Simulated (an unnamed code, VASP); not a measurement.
## Two plane-wave programs on InAs

```xyz
2
Lattice="-0.0155 3.0290 3.0605 3.0290 -0.0155 3.0605 3.0135 3.0135 0.0000" Properties=species:S:1:pos:R:3 pbc="T T T"
In    0.0000    0.0000   -0.0054
As    1.5067    1.5067    1.5356
```

Change from the starting cell: strained cell.

Alike in both runs: functional PBEsol; k mesh 10 × 10 × 10; occupations gaussian, width 0.1 eV; no spin polarisation.

The unnamed code relaxed the structure, and its values are those at the end. VASP's run is a single point on that final structure, the one shown.

|  | VASP | unnamed code |
| --- | --- | --- |
| version | VASP 6.6.1 | unnamed code |
| potentials or method | VASP PAW PBE potentials, release 64 (In_d, As), cutoff 500 eV | scalar-relativistic, plane waves, PAW |
| valence electrons in the cell | 18 | 28 |

|  | VASP | unnamed code | unnamed code less VASP |
| --- | --- | --- | --- |
| gap on the k mesh at the Fermi level (eV) | none | none | - |
| pressure (GPa) | 0.3 | 0.2 | -0.08 |

VASP's potentials were made for PBE, not for PBEsol, and the unnamed code warns of the same on its side. A gap of «none» marks a metal or a gap that the smearing closes. With one functional, cell and mesh, what is left measures potentials, basis and numerics. VASP's potentials hold 18 valence electrons a cell and the unnamed code's 28, so a difference there can come from the potentials and not from the codes. The unnamed code's warnings: stress scf threshold loose.

Time and hardware:

|  | unnamed code | VASP |
| --- | --- | --- |
| wall time | 13 s | not given |
| run on | 3 threads | 1 core |
| processor | Intel Xeon at 2.3 GHz | AMD EPYC 7R43 (Zen 3) |
| launch command | `dft run input.yaml --threads 3 --pin off --max-ram 6144MiB --backend cpu --events-out ev --progress --plain --runs-dir out` | `mpirun -np 1 vasp_std > vasp.out` |

Each run was timed once on a host shared with other jobs, which can slow it. The unnamed code's time covers its whole relaxation, of 3 steps. The unnamed code was a development build. These times show the scale of the cost.
